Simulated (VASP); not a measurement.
## AlSi20H10Cl3: single point with PBE

AlSi20H10Cl3, a slab with vacuum:

```xyz
34
Lattice="7.6792 0.0000 0.0000 0.0000 7.6792 0.0000 0.0000 0.0000 20.2544" Properties=species:S:1:pos:R:3 pbc="T T T"
H     3.1438    0.0000    1.0000
H     0.6958    0.0000    1.0000
H     6.9834    0.0000    1.0000
H     4.5354    0.0000    1.0000
H     3.1438    3.8396    1.0000
H     0.6958    3.8396    1.0000
H     6.9834    3.8396    1.0000
H     4.5354    3.8396    1.0000
H     1.9193    3.5255    8.5560
H     5.7604    3.6040    8.5997
Si    1.9198    0.0000    1.8655
Si    5.7594    0.0000    1.8655
Si    1.9198    3.8396    1.8655
Si    5.7594    3.8396    1.8655
Si    1.9199    1.9326    3.1613
Si    5.7592    1.9256    3.1734
Si    1.9202    5.6887    3.2291
Si    5.7594    5.6871    3.2319
Si    0.0073    2.0779    4.3916
Si    3.8324    2.0785    4.3924
Si    0.0018    5.7481    4.6170
Si    3.8383    5.7487    4.6178
Si   -0.0178    0.0065    5.7601
Si    3.8583    0.0065    5.7604
Si    0.0022    3.7636    5.8810
Si    3.8396    3.7647    5.8825
Si    1.9204    0.6670    6.6926
Si    5.7600    0.6161    6.8405
Si    1.9208    3.1454    7.0973
Si    5.7612    3.1224    7.0938
Al    6.1030    3.7018   11.6783
Cl    5.5394    1.7248   11.6468
Cl    8.1308    4.0518   11.6463
Cl    4.7108    5.2168   11.6516
```

```yaml
Program: VASP 6.6.1
Task: single point
Functional: PBE
Potentials_or_basis: VASP PAW PBE potentials, release 64 (H, Si, Al, Cl)
Cutoff: 400 eV
k_mesh: 1 × 1 × 1
Occupations: fermi-dirac, width 0.02 eV
Spin: no spin polarisation
```

| Quantity | Value |
| --- | --- |
| Largest force | 1.496 eV/Å |

Forces in eV/Å, atoms in the order of the input:
```
H   -0.949 -0.006  0.129
H    0.949 -0.006  0.130
H   -0.947 -0.006  0.132
H    0.947 -0.006  0.132
H   -0.988  0.102  0.048
H    0.988  0.103  0.049
H   -0.989  0.076  0.066
H    0.989  0.076  0.066
H   -0.001 -0.121 -0.116
H    0.005 -0.379 -0.904
Si   0.003 -0.533  0.042
Si   0.000 -0.552  0.065
Si   0.002 -0.264 -0.638
Si  -0.001 -0.317 -0.525
Si   0.001  0.132 -0.502
Si   0.000  0.151 -0.513
Si  -0.001  0.977  0.270
Si   0.001  0.965  0.215
Si  -0.004 -1.496  0.022
Si   0.003 -1.491  0.024
Si   0.011 -1.126 -0.465
Si  -0.010 -1.133 -0.471
Si  -0.016  1.144  0.019
Si   0.021  1.154  0.023
Si  -0.029  0.999  0.764
Si   0.032  0.991  0.760
Si  -0.003  0.725  0.618
Si  -0.001  0.583  0.847
Si   0.002 -0.508 -0.533
Si  -0.002 -0.223  0.299
Al   0.028 -0.075 -0.218
Cl  -0.163 -0.387  0.060
Cl   0.383  0.153  0.047
Cl  -0.263  0.297  0.055
```

Levels at points of the mesh, in eV from the Fermi level:
| k point | band 53 | band 54 | band 55 | band 56 | band 57 | band 58 | band 59 | band 60 | band 61 | band 62 |
| --- | --- | --- | --- | --- | --- | --- | --- | --- | --- | --- |
| (0.00, 0.00, 0.00) | -1.24 | -1.20 | -1.10 | -0.84 | -0.18 | 0.18 | 0.80 | 1.19 | 1.24 | 1.59 |

It took 3.5 min on 1 thread of Intel Xeon 8481C, on a shared host, peak memory 0.7 GiB.

Caveat: the k points lie up to 0.82 Å⁻¹ apart, too coarse for converged energies, forces and pressures; there is no dipole correction, which matters where the two faces differ.
